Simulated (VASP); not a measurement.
# Li17Cl5O6 (Pm) in VASP: electric field gradients with PBE

Aim: the electric field gradients of Li17Cl5O6 with PBE.

Everything below comes from runs of VASP 6.6.1. Logs are shortened: lines on timing, memory, paths and dates and some standing lists are left out, and cuts for length are marked.

**1. The cell of the first run**

It takes space group Pm (No. 6, monoclinic). The conventional cell has a = 5.579 Å, b = 3.836 Å, c = 16.743 Å, α = 90.00°, β = 93.16°, γ = 90.00°. Li (site symmetry m) has 2 O at 1.92 to 1.97 Å within 2.5 Å. Li (site symmetry m) has 2 O at 1.89 to 2.01 Å and 2 Cl at 2.57 Å and 5 Li at 2.62 to 2.76 Å within 2.8 Å. Li (site symmetry m) has 2 O at 1.88 to 1.91 Å within 2.5 Å. Li (site symmetry m) has 2 O at 1.98 to 2.01 Å and 8 Li at 2.66 to 2.84 Å and 4 Cl at 2.70 to 2.72 Å within 2.9 Å. Within 2.8 Å of Li (site symmetry m) lie 2 O at 1.86 to 1.91 Å and 2 Cl at 2.55 Å and 5 Li at 2.58 to 2.74 Å. Within 2.9 Å of Li (site symmetry m) lie 2 O at 1.96 to 2.09 Å and 4 Cl at 2.69 to 2.70 Å and 8 Li at 2.71 to 2.81 Å. Li (site symmetry m) has 2 O at 1.96 to 2.04 Å and 2 Cl at 2.56 Å within 2.6 Å. Li (site symmetry m) has 2 O at 1.95 to 2.11 Å and 4 Cl at 2.63 to 2.75 Å and 8 Li at 2.72 to 2.81 Å within 2.9 Å.

**2. Electric field gradients, PBE**

INCAR reads:

```
  PREC = Accurate
  ENCUT = 520
  EDIFF = 1E-8
  ISMEAR = -1
  SIGMA = 0.02
  LREAL = Auto
  LASPH = T
  NELM = 100
  ALGO = Normal
  ISIF = 2
  LWAVE = F
  LCHARG = F
  GGA = PE
  LEFG = T
  NBANDS = 81
```

KPOINTS reads:

```
Automatic mesh
0
Gamma
  4 6 2
```

POSCAR reads:

```
Li17Cl5O6
1.0
    5.5791600968      0.0000000000      0.0000000000
    0.0000000000      3.8363730000      0.0000000000
   -0.9238024128      0.0000000000     16.7177961978
Li Cl O
17 5 6
Direct
    0.2666070000      0.5000000000      0.9098120000
    0.2405220000      0.5000000000      0.5668910000
    0.3334370000      0.5000000000      0.2406810000
    0.7171950000      0.5000000000      0.7528080000
    0.6788690000      0.5000000000      0.4353500000
    0.7714410000      0.5000000000      0.0829300000
    0.2072860000      0.5000000000      0.7416220000
    0.2734300000      0.5000000000      0.0778620000
    0.7565360000      0.5000000000      0.9164160000
    0.7295040000      0.5000000000      0.5942150000
    0.8010420000      0.5000000000      0.2493260000
    0.9908430000      0.0000000000      0.8286340000
    0.9736080000      0.0000000000      0.5035520000
    0.0417560000      0.0000000000      0.1590380000
    0.5152460000      0.0000000000      0.9965070000
    0.4601810000      0.0000000000      0.6640200000
    0.5262770000      0.0000000000      0.3431310000
    0.4915120000      0.0000000000      0.8363440000
    0.4414600000      0.0000000000      0.4933380000
    0.5384420000      0.0000000000      0.1612030000
    0.0144100000      0.0000000000      0.0094900000
    0.9600680000      0.0000000000      0.6775540000
    0.9905020000      0.5000000000      0.8361910000
    0.9370020000      0.5000000000      0.5102600000
    0.0442040000      0.5000000000      0.1738000000
    0.5152060000      0.5000000000      0.9983080000
    0.4628920000      0.5000000000      0.6658270000
    0.5705170000      0.5000000000      0.3248920000
```

Potentials or basis: VASP PAW PBE potentials, release 64 (Li_sv, Cl, O).

Run with:

```console
$ cat potpaw_PBE.64/Li_sv/POTCAR potpaw_PBE.64/Cl/POTCAR potpaw_PBE.64/O/POTCAR > POTCAR
$ mpirun -np 1 vasp_std > vasp.out
```

OUTCAR:

```text
PREC = Accurate
   ENCUT = 520
   EDIFF = 1E-8
   ISMEAR = -1
   LREAL = Auto
   LASPH = T
   NELM = 100
   ISIF = 2
   GGA = PE

 ion  position               nearest neighbor table
   1  0.267  0.500  0.910-  23 1.92  26 1.97  18 2.63  18 2.63
   2  0.241  0.500  0.567-  24 1.89  27 2.01  19 2.57  19 2.57
   3  0.333  0.500  0.241-  28 1.88  25 1.91  20 2.63  20 2.63
   4  0.717  0.500  0.753-  27 1.98  23 2.01
   5  0.679  0.500  0.435-  24 1.86  28 1.91  19 2.55  19 2.55  17 2.58  17 2.58
   6  0.771  0.500  0.083-  26 1.96  25 2.09
   7  0.207  0.500  0.742-  27 1.96  23 2.04  22 2.56  22 2.56
   8  0.273  0.500  0.078-  26 1.95  25 2.11  21 2.63  21 2.63
   9  0.757  0.500  0.916-  23 1.92  26 1.97
  10  0.730  0.500  0.594-  24 1.87  27 1.96
  11  0.801  0.500  0.249-  28 1.85  25 1.90
  12  0.991  0.000  0.829-  23 1.92  23 1.92  22 2.53
  13  0.974  0.000  0.504-  24 1.93  24 1.93  19 2.63
  14  0.042  0.000  0.159-  25 1.93  25 1.93  21 2.50
  15  0.515  0.000  0.997-  26 1.92  26 1.92
  16  0.460  0.000  0.664-  27 1.92  27 1.92
  17  0.526  0.000  0.343-  28 1.96  28 1.96   5 2.58   5 2.58  19 2.58
  18  0.492  0.000  0.836-   1 2.63   1 2.63
  19  0.441  0.000  0.493-   5 2.55   5 2.55   2 2.57   2 2.57  17 2.58  13 2.63
  20  0.538  0.000  0.161-   3 2.63   3 2.63
  21  0.014  0.000  0.009-  14 2.50   8 2.63   8 2.63
  22  0.960  0.000  0.678-  12 2.53   7 2.56   7 2.56
  23  0.991  0.500  0.836-   1 1.92  12 1.92  12 1.92   9 1.92   4 2.01   7 2.04
  24  0.937  0.500  0.510-   5 1.86  10 1.87   2 1.89  13 1.93  13 1.93
  25  0.044  0.500  0.174-  11 1.90   3 1.91  14 1.93  14 1.93   6 2.09   8 2.11
  26  0.515  0.500  0.998-  15 1.92  15 1.92   8 1.95   6 1.96   1 1.97   9 1.97
  27  0.463  0.500  0.666-  16 1.92  16 1.92   7 1.96  10 1.96   4 1.98   2 2.01
  28  0.571  0.500  0.325-  11 1.85   3 1.88   5 1.91  17 1.96  17 1.96

  LATTYP: Found a simple monoclinic cell.
 ALAT       =     5.5791600968
 B/A-ratio  =     0.6876255446
 C/A-ratio  =     3.0010432534
 COS(beta)  =    -0.0551744501

  Lattice vectors:

 A1 = (   5.5791600968,   0.0000000000,   0.0000000000)
 A2 = (   0.0000000000,   3.8363730000,   0.0000000000)
 A3 = (  -0.9238024128,   0.0000000000,  16.7177961978)

Analysis of symmetry for initial positions (statically):
[... 2057 lines left out ...]

  FORCE on cell =-STRESS in cart. coord.  units (eV):
  Direction    XX          YY          ZZ          XY          YZ          ZX
  --------------------------------------------------------------------------------------
  -------------------------------------------------------------------------------------
  Total       -1.8001687     -1.9378319     -1.7880163      0.0000000      0.0000000     -0.0118631
  in kB       -8.0603727     -8.6767683     -8.0059592      0.0000000      0.0000000     -0.0531177
  external PRESSURE =      -8.2477001 kB  Pullay stress =       0.0000000 kB

 VOLUME and BASIS-vectors are now :
 -----------------------------------------------------------------------------
  energy-cutoff  :      520.00
  volume of cell :      357.82
      direct lattice vectors                 reciprocal lattice vectors
     5.579160097  0.000000000  0.000000000     0.179238449  0.000000000  0.009904470
     0.000000000  3.836373000  0.000000000     0.000000000  0.260662871  0.000000000
    -0.923802413  0.000000000 16.717796198     0.000000000  0.000000000  0.059816497

 POSITION                                       TOTAL-FORCE (eV/Angst)
 -----------------------------------------------------------------------------------
      0.64696      1.91819     15.21005        -0.012982      0.000000     -0.009466
      0.81822      1.91819      9.47717        -0.037770      0.000000     -0.048152
      1.63796      1.91819      4.02366         0.003912      0.000000      0.030562
      3.30590      1.91819     12.58529        -0.016065      0.000000     -0.006580
      3.38534      1.91819      7.27809         0.030941      0.000000      0.001855
      4.22738      1.91819      1.38641        -0.028842      0.000000     -0.012779
[... 20 lines left out ...]
      1.96746      1.91819     11.13116         0.010336      0.000000      0.006890
      2.88287      1.91819      5.43148        -0.006650      0.000000     -0.014315
 -----------------------------------------------------------------------------------
    total drift:                               -0.012815      0.000000     -0.016086

  FREE ENERGIE OF THE ION-ELECTRON SYSTEM (eV)
  ---------------------------------------------------
  free  energy   TOTEN  =      -121.3778095570 eV

  energy  without entropy=     -121.3778095570  energy(sigma->0) =     -121.37780956

 Electric field gradients (V/A^2)
---------------------------------------------------------------------
 ion       V_xx      V_yy      V_zz      V_xy      V_xz      V_yz
---------------------------------------------------------------------
   1      -1.139     2.054    -0.915     0.000    -2.913     0.000
   2      -1.373     2.478    -1.105     0.000    -2.550    -0.000
   3      -1.323     2.271    -0.948     0.000    -2.994    -0.000
   4      -0.945     1.878    -0.933     0.000    -2.907    -0.000
   5      -0.644     2.727    -2.084    -0.000    -2.169    -0.000
   6      -0.764     1.856    -1.091     0.000    -2.733     0.000
[... 20 lines left out ...]
  27      -0.671    -5.057     5.728    -0.000     2.362    -0.000
  28      10.878    11.797   -22.675    -0.000     9.215    -0.000
---------------------------------------------------------------------

 Electric field gradients after diagonalization (V/A^2)
 (convention: |V_zz| > |V_xx| > |V_yy|)
----------------------------------------------------------------------
 ion       V_xx      V_yy      V_zz     asymmetry (V_yy - V_xx)/ V_zz
----------------------------------------------------------------------
   1       2.054     1.888    -3.942       0.042
   2       2.478     1.315    -3.792       0.307
   3       2.271     1.865    -4.135       0.098
   4       1.968     1.878    -3.845       0.023
   5       2.727     0.922    -3.649       0.495
   6       1.856     1.810    -3.665       0.013
[... 20 lines left out ...]
  27      -5.057    -1.448     6.506       0.555
  28      13.242    11.797   -25.039       0.058
----------------------------------------------------------------------

           NMR quadrupolar parameters

 Cq : quadrupolar parameter    Cq=e*Q*V_zz/h
 eta: asymmetry parameters     (V_yy - V_xx)/ V_zz
 Q  : nuclear electric quadrupole moment in mb (millibarn)
----------------------------------------------------------------------
 ion       Cq(MHz)       eta       Q (mb)
----------------------------------------------------------------------
   1      -0.010       0.042       1.000
   2      -0.009       0.307       1.000
   3      -0.010       0.098       1.000
   4      -0.009       0.023       1.000
   5      -0.009       0.495       1.000
   6      -0.009       0.013       1.000
[... 20 lines left out ...]
  27       0.016       0.555       1.000
  28      -0.061       0.058       1.000
----------------------------------------------------------------------
```

It took 50 min on 1 thread of Oxide Virtual Turin-like, shared host; peak memory 0.63 GiB.

Results:

```
Free energy                             : -121.3778 eV
Largest force                           : 0.069 eV/Å
Band gap on the k mesh                  : 2.69 eV
Largest electric field gradient by atom : Li -3.9, -3.8, -4.1, -3.6, -3.7, -4.0, -4.3, -4.4 (each value once); Cl -3.2, +38.5, -15.4, -8.0 (each value once); O -4.5, -15.0, +11.9, +6.0, +6.5, -25.0 V/Å²
```

Forces in eV/Å, atoms in the order of the input:
```
Li  -0.013  0.000 -0.009
Li  -0.038  0.000 -0.048
Li   0.004  0.000  0.031
Li  -0.016  0.000 -0.007
Li   0.031  0.000  0.002
Li  -0.029  0.000 -0.013
Li   0.011  0.000 -0.018
Li   0.032  0.000 -0.015
Li   0.015  0.000 -0.003
Li   0.050  0.000 -0.047
Li  -0.008  0.000  0.038
Li   0.001  0.000  0.010
Li   0.011  0.000 -0.029
Li   0.003  0.000  0.026
Li   0.000  0.000  0.013
Li  -0.007  0.000  0.006
Li   0.003  0.000 -0.003
Cl   0.002  0.000 -0.007
Cl  -0.014  0.000 -0.016
Cl   0.002  0.000  0.001
Cl   0.002  0.000  0.003
Cl  -0.007  0.000 -0.005
O   -0.005  0.000  0.015
O   -0.036  0.000  0.057
O    0.000  0.000 -0.001
O    0.003  0.000  0.028
O    0.010  0.000  0.007
O   -0.007  0.000 -0.014
```

Electric field gradients, principal values (V/Å²):
| atom | least | middle | greatest (by size) |
| --- | --- | --- | --- |
| 1 Li | 1.888 | 2.054 | -3.942 |
| 2 Li | 1.315 | 2.478 | -3.792 |
| 3 Li | 1.865 | 2.271 | -4.135 |
| 4 Li | 1.878 | 1.968 | -3.845 |
| 5 Li | 0.922 | 2.727 | -3.649 |
| 6 Li | 1.810 | 1.856 | -3.665 |
| 7 Li | 1.790 | 1.960 | -3.750 |
| 8 Li | 1.789 | 1.813 | -3.602 |
| 9 Li | 1.971 | 2.028 | -3.999 |
| 10 Li | 2.013 | 2.043 | -4.057 |
| 11 Li | 2.137 | 2.167 | -4.304 |
| 12 Li | 1.862 | 2.104 | -3.966 |
| 13 Li | 1.482 | 2.891 | -4.373 |
| 14 Li | 1.852 | 1.949 | -3.801 |
| 15 Li | 1.868 | 2.137 | -4.005 |
| 16 Li | 1.977 | 2.102 | -4.079 |
| 17 Li | 1.065 | 3.032 | -4.097 |
| 18 Cl | 0.746 | 2.446 | -3.192 |
| 19 Cl | -12.067 | -26.458 | 38.525 |
| 20 Cl | 5.365 | 10.003 | -15.368 |
| 21 Cl | 0.855 | 2.306 | -3.161 |
| 22 Cl | 0.012 | 7.956 | -7.968 |
| 23 O | 1.037 | 3.454 | -4.491 |
| 24 O | 7.470 | 7.492 | -14.962 |
| 25 O | -2.502 | -9.407 | 11.909 |
| 26 O | -0.677 | -5.345 | 6.022 |
| 27 O | -1.448 | -5.057 | 6.506 |
| 28 O | 11.797 | 13.242 | -25.039 |

Caveat: the cutoff is under 1.25 times the usual one of these potentials, so pressure, stress and relaxed cells hold a basis-set (Pulay) error; without QUAD_EFG the Cq values of the log hold for a quadrupole moment of 1 mb, not for the nuclei.
